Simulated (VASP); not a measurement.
Here is a VASP 6.6.1 calculation.

Contents of POSCAR:

```
Ca2PdS3
1.0
    3.3160598498      1.9145280481      3.3892056430
   -3.3160598498      1.9145280481      3.3892056430
    0.0000000000     -3.8290560926      3.3892056450
Ca Pd S
2 1 3
Direct
    0.1585237962      0.1585237962      0.1585237962
    0.8414762038      0.8414762038      0.8414762038
    0.5000000000      0.5000000000      0.5000000000
    0.5000000000      0.5000000000      0.0000000000
    0.5000000000      0.0000000000      0.5000000000
    0.0000000000      0.5000000000      0.5000000000
```

Contents of INCAR.step1:

```
SYSTEM = Ca2PdS3
ALGO = Normal ; EDIFF = 1E-4
ENCUT = 520 ; GGA = PE
ISMEAR = -1 ; LASPH = .TRUE.
LCHARG = .FALSE. ; LREAL = .FALSE.
LWAVE = .TRUE. ; NBANDS = 33
NELM = 80 ; PREC = Accurate
SIGMA = 0.03
```

The input INCAR.step2:

```
SYSTEM = Ca2PdS3
ALGO = Normal ; BPARAM = 11.95
CPARAM = 0.0093 ; EDIFF = 1E-7
ENCUT = 520 ; ISIF = 2
ISMEAR = -1 ; ISTART = 1
IVDW_NL = 2 ; LASPH = .TRUE.
LCHARG = .TRUE. ; LELF = .TRUE.
LMIXTAU = .TRUE. ; LREAL = .FALSE.
LUSE_VDW = .TRUE. ; LVHAR = .TRUE.
LWAVE = .FALSE. ; METAGGA = R2SCAN
NBANDS = 33 ; NELM = 80
PREC = Accurate ; SIGMA = 0.03
```

File KPOINTS:

```
k-points
0
G
  6 6 6
  0 0 0
```

Potentials or basis: VASP PAW PBE potentials, release 64 (Ca_sv, Pd, S).

Command:

```console
$ cat potpaw_PBE.64/Ca_sv/POTCAR potpaw_PBE.64/Pd/POTCAR potpaw_PBE.64/S/POTCAR > POTCAR
$ cp INCAR.step1 INCAR
$ mpirun -np 1 vasp_std > vasp.out
$ cp INCAR.step2 INCAR
$ mpirun -np 1 vasp_std > vasp.out
```

Problem. What does it give for the band gap on the k mesh?

Solution. Zero (bands 24 and 25 overlap by 2.08 eV).

Problem. Estimate the pressure.

Solution. 0.3 GPa.

Problem. What does it give for the largest force?

Solution. 0.093 eV/Å.

Forces on the atoms (eV/Å):
```
Ca   0.000  0.000 -0.093
Ca   0.000  0.000  0.093
Pd   0.000  0.000  0.000
S    0.000  0.000  0.000
S    0.000  0.000  0.000
S    0.000  0.000  0.000
```

Caveat: the PAW data sets were made with another functional, which shifts forces and pressure a little.

Time and hardware: the VASP run behind this (6 atoms in its input) took 9.1 min of wall time on one MPI rank of Intel Xeon Platinum 8275CL (Skylake/Cascade Lake). The host was shared with other jobs.
